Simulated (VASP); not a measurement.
# H4C in VASP: single point with PBE

Aim: the single point of H4C with PBE.

Program: VASP 6.6.1. These are calculated values, not measurements. Logs are shortened: lines on timing, memory, paths and dates and some standing lists are left out, and cuts for length are marked.

## 1. The cell of the first run

The cell holds a slab with vacuum, 5 atoms: a = 5.549 Å, b = 5.549 Å, c = 26.797 Å, α = 90.00°, β = 90.00°, γ = 60.00°.

## 2. Single point, PBE

File INCAR:

```
SYSTEM = H4C
PREC = Accurate
ENCUT = 520
EDIFF = 1E-6
ISMEAR = 0
SIGMA = 0.1
LREAL = .False.
LASPH = .True.
NELM = 120
ALGO = Normal
ISIF = 2
LWAVE = .False.
LCHARG = .False.
LDIPOL = .True.
IDIPOL = 3
DIPOL = 0.5 0.5 0.757
GGA = PE
NBANDS = 12
GGA_COMPAT = .False.
NELMDL = -8
```

File KPOINTS:

```
regular mesh
0
Gamma
  6 6 1
  0 0 0
```

File POSCAR:

```
H4C
1.0
    5.5493740188      0.0000000000      0.0000000000
    2.7746870094      4.8058988753      0.0000000000
    0.0000000000      0.0000000000     26.7965673689
C H
1 4
Direct
    0.1666666667      0.1666666667      0.7574316176
    0.1666666667      0.1666666667      0.7982950605
    0.3526995411      0.1666666667      0.7438104700
   -0.0193667338      0.3526990151      0.7438104700
    0.1666687708     -0.0193672598      0.7438104700
```

Potentials or basis: VASP PAW PBE potentials, release 64 (C, H).

Launch:

```sh
> cat potpaw_PBE.64/C/POTCAR potpaw_PBE.64/H/POTCAR > POTCAR
> mpirun -np 1 vasp_std > vasp.out
```

OUTCAR:

```text
SYSTEM = H4C
   PREC = Accurate
   ENCUT = 520
   EDIFF = 1E-6
   ISMEAR = 0
   LREAL = .False.
   LASPH = .True.
   NELM = 120
   ISIF = 2
   GGA = PE
   NELMDL = -8

 ion  position               nearest neighbor table
   1  0.167  0.167  0.757-   3 1.09   4 1.09   5 1.09   2 1.10
   2  0.167  0.167  0.798-   1 1.10
   3  0.353  0.167  0.744-   1 1.09
   4  0.981  0.353  0.744-   1 1.09
   5  0.167  0.981  0.744-   1 1.09

  LATTYP: Found a hexagonal cell.
 ALAT       =     5.5493740187
 C/A-ratio  =     4.8287549692

  Lattice vectors:

 A1 = (  -2.7746870094,  -4.8058988753,   0.0000000000)
 A2 = (   5.5493740188,   0.0000000000,   0.0000000000)
 A3 = (   0.0000000000,   0.0000000000,  26.7965673689)

Analysis of symmetry for initial positions (statically):
=====================================================================
 Subroutine PRICEL returns:
 Original cell was already a primitive cell.

 Routine SETGRP: Setting up the symmetry group for a
 hexagonal supercell.

 Subroutine GETGRP returns: Found  6 space group operations
 (whereof  1 operations were pure point group operations)
 out of a pool of 24 trial point group operations.

The static configuration has the point symmetry C_1 .
 The point group associated with its full space group is C_3v.

Analysis of symmetry for dynamics (positions and initial velocities):
=====================================================================
 Subroutine PRICEL returns:
 Original cell was already a primitive cell.

 Routine SETGRP: Setting up the symmetry group for a
 hexagonal supercell.

 Subroutine GETGRP returns: Found  6 space group operations
 (whereof  1 operations were pure point group operations)
 out of a pool of 24 trial point group operations.

The dynamic configuration has the point symmetry C_1 .
 The point group associated with its full space group is C_3v.

 Subroutine INISYM returns: Found  6 space group operations
 (whereof  1 operations are pure point group operations),
 and found     1 'primitive' translations

----------------------------------------------------------------------------------------

                                     Primitive cell

  volume of cell :     714.6572

  direct lattice vectors                    reciprocal lattice vectors
     5.549374019  0.000000000  0.000000000     0.180200505 -0.104038810  0.000000000
     2.774687009  4.805898875  0.000000000     0.000000000  0.208077620  0.000000000
     0.000000000  0.000000000 26.796567369     0.000000000  0.000000000  0.037318213

  length of vectors
     5.549374019  5.549374019 26.796567369     0.208077620  0.208077620  0.037318213

  position of ions in fractional coordinates (direct lattice)
     0.166666667  0.166666667  0.757431618
     0.166666667  0.166666667  0.798295061
     0.352699541  0.166666667  0.743810470
     0.980633266  0.352699015  0.743810470
     0.166668771  0.980632740  0.743810470

  ion indices of the primitive-cell ions
   primitive index   ion index
                 1           1
                 2           2
                 3           3
                 4           4
                 5           5

----------------------------------------------------------------------------------------

 KPOINTS: regular mesh

Automatic generation of k-mesh.
 Grid dimensions read from file:
 generate k-points for:    6    6    1

 Generating k-lattice:

  Cartesian coordinates                     Fractional coordinates (reciprocal lattice)
     0.030033417 -0.017339802  0.000000000     0.166666667 -0.000000000  0.000000000
     0.000000000  0.034679603  0.000000000     0.000000000  0.166666667  0.000000000
     0.000000000  0.000000000  0.037318213     0.000000000  0.000000000  1.000000000

  Length of vectors
     0.034679603  0.034679603  0.037318213

  Shift w.r.t. Gamma in fractional coordinates (k-lattice)
     0.000000000  0.000000000  0.000000000

 Subroutine IBZKPT returns following result:
 ===========================================

 Found      7 irreducible k-points:

 Following reciprocal coordinates:
            Coordinates               Weight
  0.000000  0.000000  0.000000      1.000000
  0.166667  0.000000  0.000000      6.000000
  0.333333  0.000000  0.000000      6.000000
  0.500000  0.000000  0.000000      3.000000
  0.333333  0.166667  0.000000      6.000000
  0.500000  0.166667  0.000000     12.000000
 -0.333333  0.333333  0.000000      2.000000
   k-points           NKPTS =      7   k-points in BZ     NKDIM =      7   number of bands    NBANDS=     12
   number of dos      NEDOS =    301   number of ions     NIONS =      5
   total plane-waves  NPLWV = 352800
   dimension x,y,z NGX =    42 NGY =   42 NGZ =  200
   dimension x,y,z NGXF=    84 NGYF=   84 NGZF=  400
   ions per type =               1   4
   NGX,Y,Z   is equivalent  to a cutoff of  12.58, 12.58, 12.41 a.u.
   NGXF,Y,Z  is equivalent  to a cutoff of  25.16, 25.16, 24.82 a.u.
 SYSTEM =  H4C
   PREC   = accura    normal or accurate (medium, high low for compatibility)
   ISTART =      0    job   : 0-new  1-cont  2-samecut
   ICHARG =      2    charge: 1-file 2-atom 10-const
   ISPIN  =      1    spin polarized calculation?
   LNONCOLLINEAR =      F non collinear calculations
   LSORBIT =      F    spin-orbit coupling
   LASPH  =      T    aspherical Exc in radial PAW
   ENCUT  =  520.0 eV  38.22 Ry    6.18 a.u.  10.32 10.32 49.82*2*pi/ulx,y,z
   NELM   =    120;   NELMIN=  2; NELMDL= -8     # of ELM steps
   EDIFF  = 0.1E-05   stopping-criterion for ELM
   LREAL  =      F    real-space projection
[... 7 lines left out ...]
   TEBEG  =    0.0;   TEEND  =   0.0 temperature during run
   PSTRESS=    0.0 pullay stress
   NELECT =       8.0000    total number of electrons
   NUPDOWN=      -1.0000    fix difference up-down
   EMIN   =  10.00;   EMAX   =-10.00  energy-range for DOS
   EFERMI =   0.00;   METHOD = LEGACY
   ISMEAR =     0;   SIGMA  =   0.10  broadening in eV -4-tet -1-fermi 0-gaus
   EFERMI_NEDOS =   21; number of points for ismear=-14 and -15
   IALGO  =     38    algorithm
   IMIX   =      4    mixing-type and parameters
     AMIX     =   0.40;   BMIX     =  1.00
     AMIX_MAG =   1.60;   BMIX_MAG =  1.00
  volume/ion in A,a.u.               =     142.93       964.55
  Fermi-wavevector in a.u.,A,eV,Ry     =   0.366217  0.692050  1.824747  0.134115
  Thomas-Fermi vector in A             =   1.290397
   LORBIT       =      0    0 simple, 1 ext, 2 COOP (PROOUT), +10 PAW based schemes
   GGA     = PE    functional components
   LHFCALC =     F    Hartree Fock is set to
   AEXX    =    0.0000 exact exchange contribution
   IVDW    =     0    specifies the selected vdW correction
   LEPSILON=     F    determine dielectric tensor
   LRPA    =     F    only Hartree local field effects (RPA)
 non-spin polarized calculation
 Gauss-broadening in eV      SIGMA  =   0.10
  energy-cutoff  :      520.00
  volume of cell :      714.66
 maximum number of plane-waves:     19286
 NGX is ok and might be reduce to    42
   NGX = 21   NGY = 21   NGZ = 99

 dipolmoment           0.000000      0.000000      0.000340 electrons x Angstroem

 number of electron       8.0000004 magnetization

 dipolmoment           0.000000      0.000000     -0.001964 electrons x Angstroem

 Free energy of the ion-electron system (eV)
  ---------------------------------------------------
  ext. energy  EPLUGINS =         0.00000000
  ---------------------------------------------------
  free energy    TOTEN  =       -24.04714939 eV

  energy without entropy =      -24.04714939  energy(sigma->0) =      -24.04714939

 E-fermi :  -8.7552     XC(G=0):  -0.7943

 val. band max:       -9.2045123733   @ k =   0.0000   0.0000   0.0000
 cond. band min:      -1.1013860651   @ k =   0.0000   0.0000   0.0000
 fundamental gap:      8.1031263082
 Fermi energy:        -8.7552094165

 k-point     1 :       0.0000    0.0000    0.0000
  band No.  band energies     occupation
      1     -16.8562      2.00000
      2      -9.2586      2.00000
      3      -9.2046      2.00000
      4      -9.2045      2.00000
      5      -1.1014      0.00000
      6       0.0129      0.00000
      7       0.1998      0.00000
      8       0.6269      0.00000
      9       0.6875      0.00000
     10       1.5041      0.00000
     11       1.6797      0.00000
     12       2.6369      0.00000

 k-point     2 :       0.1667    0.0000    0.0000
  band No.  band energies     occupation
      1     -16.8533      2.00000
      2      -9.2579      2.00000
      3      -9.2260      2.00000
      4      -9.2107      2.00000
      5      -0.8870      0.00000
      6       0.1747      0.00000
      7       0.3816      0.00000
      8       0.7988      0.00000
      9       0.8726      0.00000
     10       1.6772      0.00000
     11       1.8401      0.00000
     12       2.4421      0.00000

 k-point     3 :       0.3333    0.0000    0.0000
  band No.  band energies     occupation
      1     -16.8474      2.00000
      2      -9.2809      2.00000
      3      -9.2438      2.00000
      4      -9.2228      2.00000
      5      -0.2905      0.00000
      6       0.6536      0.00000
      7       0.9255      0.00000
      8       1.3128      0.00000
      9       1.4106      0.00000
     10       1.5546      0.00000
     11       2.1125      0.00000
     12       2.2687      0.00000

 k-point     4 :       0.5000    0.0000    0.0000
  band No.  band energies     occupation
      1     -16.8444      2.00000
      2      -9.3021      2.00000
      3      -9.2425      2.00000
      4      -9.2288      2.00000
      5       0.4577      0.00000
      6       0.7153      0.00000
      7       1.3255      0.00000
      8       1.5500      0.00000
      9       1.8027      0.00000
     10       1.8342      0.00000
     11       2.0280      0.00000
     12       2.1499      0.00000

 k-point     5 :       0.3333    0.1667    0.0000
  band No.  band energies     occupation
      1     -16.8489      2.00000
      2      -9.2680      2.00000
      3      -9.2420      2.00000
      4      -9.2244      2.00000
      5      -0.4796      0.00000
      6       0.4957      0.00000
      7       0.7447      0.00000
      8       1.1423      0.00000
      9       1.2365      0.00000
     10       1.8937      0.00000
     11       1.9840      0.00000
     12       2.1552      0.00000

 k-point     6 :       0.5000    0.1667    0.0000
  band No.  band energies     occupation
      1     -16.8444      2.00000
      2      -9.2904      2.00000
      3      -9.2437      2.00000
      4      -9.2396      2.00000
      5       0.2565      0.00000
      6       1.1103      0.00000
      7       1.1777      0.00000
      8       1.4651      0.00000
      9       1.7950      0.00000
     10       1.8223      0.00000
     11       2.0844      0.00000
     12       2.2191      0.00000

 k-point     7 :      -0.3333    0.3333    0.0000
  band No.  band energies     occupation
      1     -16.8430      2.00000
      2      -9.2733      2.00000
      3      -9.2733      2.00000
      4      -9.2405      2.00000
      5       0.9926      0.00000
      6       0.9926      0.00000
      7       1.2196      0.00000
      8       1.8562      0.00000
      9       1.8562      0.00000
     10       2.0870      0.00000
     11       2.3703      0.00000
     12       2.3872      0.00000

------------------------ aborting loop because EDIFF is reached ----------------------------------------

 vacuum level on the upper side and lower side of the slab       (xc-potential included)        -0.012         0.001

  FORCE on cell =-STRESS in cart. coord.  units (eV):
  Direction    XX          YY          ZZ          XY          YZ          ZX
  --------------------------------------------------------------------------------------
  -------------------------------------------------------------------------------------
  Total       -0.0343957     -0.0343957     -0.0215587      0.0000000      0.0000000      0.0000000
  in kB       -0.0771111     -0.0771111     -0.0483321      0.0000000      0.0000000      0.0000000
  external PRESSURE =      -0.0675181 kB  Pullay stress =       0.0000000 kB

 VOLUME and BASIS-vectors are now :
 -----------------------------------------------------------------------------
  energy-cutoff  :      520.00
  volume of cell :      714.66
      direct lattice vectors                 reciprocal lattice vectors
     5.549374019  0.000000000  0.000000000     0.180200505 -0.104038810  0.000000000
     2.774687009  4.805898875  0.000000000     0.000000000  0.208077620  0.000000000
     0.000000000  0.000000000 26.796567369     0.000000000  0.000000000  0.037318213

 POSITION                                       TOTAL-FORCE (eV/Angst)
 -----------------------------------------------------------------------------------
      1.38734      0.80098     20.29657        -0.000000      0.000000      0.005179
      1.38734      0.80098     21.39157        -0.000000      0.000000      0.028116
      2.41971      0.80098     19.93157         0.036073      0.000000     -0.011098
      6.42053      1.69504     19.93157        -0.018036      0.031240     -0.011098
      3.64586      4.71282     19.93157        -0.018036     -0.031240     -0.011098
 -----------------------------------------------------------------------------------
    total drift:                               -0.000409      0.000709      0.000126

  FREE ENERGIE OF THE ION-ELECTRON SYSTEM (eV)
  ---------------------------------------------------
  free  energy   TOTEN  =       -24.0471493948 eV

  energy  without entropy=      -24.0471493948  energy(sigma->0) =      -24.04714939

 vacuum level on the upper side and lower side of the slab         0.168         0.181
```

Wall time 2 min (1 thread of AMD EPYC 7R43 (Zen 3), shared host); peak memory 0.67 GiB.

What came out:

- Free energy: -24.0471 eV
- Largest force: 0.038 eV/Å
- Band gap on the k mesh: 8.10 eV

Forces on the atoms (eV/Å):
```
C    0.000  0.000  0.005
H    0.000  0.000  0.028
H    0.036  0.000 -0.011
H   -0.018  0.031 -0.011
H   -0.018 -0.031 -0.011
```
